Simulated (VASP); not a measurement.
Mg3CdS4:

```
Mg Cd S
1.0
     5.41045   -0.08958    0.02516
    -0.08958    5.23422    0.01568
    -2.63523   -2.55661    5.31118
Mg Cd S
3 1 4
Direct
  0.96188 0.00903 0.00540
  0.24721 0.71008 0.49753
  0.77567 0.25511 0.51593
  0.54217 0.52574 0.02849
  0.72779 0.73379 0.48925
  0.24619 0.22942 0.45853
  0.94811 0.52687 0.98460
  0.55098 0.00996 0.02027
```

```yaml
Program: VASP 6.6.1
Task: relaxation of cell and atoms
Functional: PBE
Potentials_or_basis: VASP PAW PBE potentials, release 64 (Mg, Cd, S)
Cutoff: 600 eV
k_mesh: 4 × 4 × 4
Occupations: gaussian, width 0.1 eV
Spin: no spin polarisation
```

At the start: pressure 4.7 GPa; volume 18.87 Å³/atom.

Question: Where does the relaxation end?

Answer: Over 19 steps the energy falls by 160.9 meV/atom and the volume is 18.69 Å³/atom (-1.0 %); space group P1 (No. 1, to 0.1 Å) before, I4/mmm (No. 139, to 0.1 Å).

The path:
```tsv
step	energy change (eV)	largest force (eV/Å)	pressure (GPa)	volume (Å³)
1	0.0000	3.2112	4.65	150.94
2	-0.7462	0.7717	-3.94	163.18
3	-0.7471	0.8214	-3.64	162.52
4	-1.0457	0.6246	-1.35	154.50
5	-1.1456	0.4453	1.78	147.10
6	-1.2291	0.4199	0.80	148.27
7	-1.2327	0.4947	0.62	148.58
8	-1.2608	0.2171	-0.44	150.53
9	-1.2634	0.1549	-0.84	151.35
10	-1.2742	0.1310	0.11	149.36
11	-1.2742	0.1307	0.13	149.32
12	-1.2783	0.1029	0.12	149.33
13	-1.2837	0.0923	0.10	149.35
14	-1.2854	0.0498	-0.17	149.88
15	-1.2856	0.0351	-0.26	150.06
16	-1.2865	0.0351	-0.02	149.58
17	-1.2865	0.0358	0.03	149.49
18	-1.2868	0.0266	0.03	149.49
19	-1.2870	0.0245	0.02	149.49
```

Final structure:
```
Mg Cd S
1.0
     5.30263    0.00525   -0.00156
    -0.00170    5.30618   -0.00052
    -2.65038   -2.65695    5.31391
Mg Cd S
3 1 4
Direct
  0.99993 0.00053 0.99998
  0.25109 0.74951 0.50000
  0.75004 0.24850 0.49995
  0.49849 0.50140 0.99969
  0.75863 0.75748 0.51658
  0.24176 0.24084 0.48325
  0.99944 0.50022 0.00017
  0.50062 0.00152 0.00038
```

Time and hardware: a run of the PBE cell relaxation behind this (8 atoms in its input) took 27 min on one MPI rank of Intel Xeon Platinum 8488C (Sapphire Rapids). Command: `mpirun -np 1 vasp_std > vasp.out`. The host was shared with other jobs.
